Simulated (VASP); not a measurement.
# MgO2: single point with PBEsol

The system is MgO2.

```
Mg O
1.0
     1.60476    0.92651    3.40663
    -1.60476    0.92651    3.40663
     0.00000   -1.85302    3.40663
Mg O
1 2
Direct
  0.00000 0.00000 0.00000
  0.42879 0.42879 0.42879
  0.57121 0.57121 0.57121
```

This cell differs from its parent crystal: strain +0.000 along x and y, -0.025 along z.

```yaml
Program: VASP 6.6.1
Task: single point
Functional: PBEsol
Potentials_or_basis: VASP PAW PBE potentials, release 64 (Mg_sv, O)
Cutoff: 840 eV
k_mesh: 12 × 12 × 12
Occupations: gaussian, width 0.05 eV
Spin: no spin polarisation
```

The pressure is 0.3 GPa and the largest force is 0.582 eV/Å. The band gap on the k mesh is 2.74 eV.

Forces in eV/Å, atoms in the order of the input:
```
Mg   0.000  0.000  0.000
O    0.000  0.000 -0.582
O    0.000  0.000  0.582
```

Stress tensor (GPa, compression positive):
```
-3.24  0.00  0.00
 0.00 -3.24  0.00
 0.00  0.00  7.49
```

Levels at points of the mesh, in eV from the valence-band top:
```csv
k point,band 8,band 9,band 10,band 11,band 12,band 13,band 14,band 15
"(0.00, 0.00, 0.00)",-3.68,-3.68,-0.89,-0.89,4.31,5.19,12.38,14.23
"(0.50, 0.00, 0.00)",-6.42,-4.01,-1.35,-1.07,4.56,8.35,10.00,12.50
"(0.50, 0.50, 0.00)",-5.71,-4.73,-2.19,-0.11,3.94,7.40,10.72,12.51
"(0.50, 0.50, 0.50)",-4.24,-4.24,0.00,0.00,2.74,4.55,9.59,13.81
```

Run time: 2.4 min on 1 thread of AMD EPYC 9R45 96-Core Processor (Zen 5) (shared host), peak memory 0.33 GiB.

Caveat: the cell differs from its parent crystal (strain +0.000 along x and y, -0.025 along z); the stress differs along the axes, from -3 to 7 GPa; the PAW data sets were made with another functional, which shifts forces and pressure a little. A k mesh can miss the band edges.
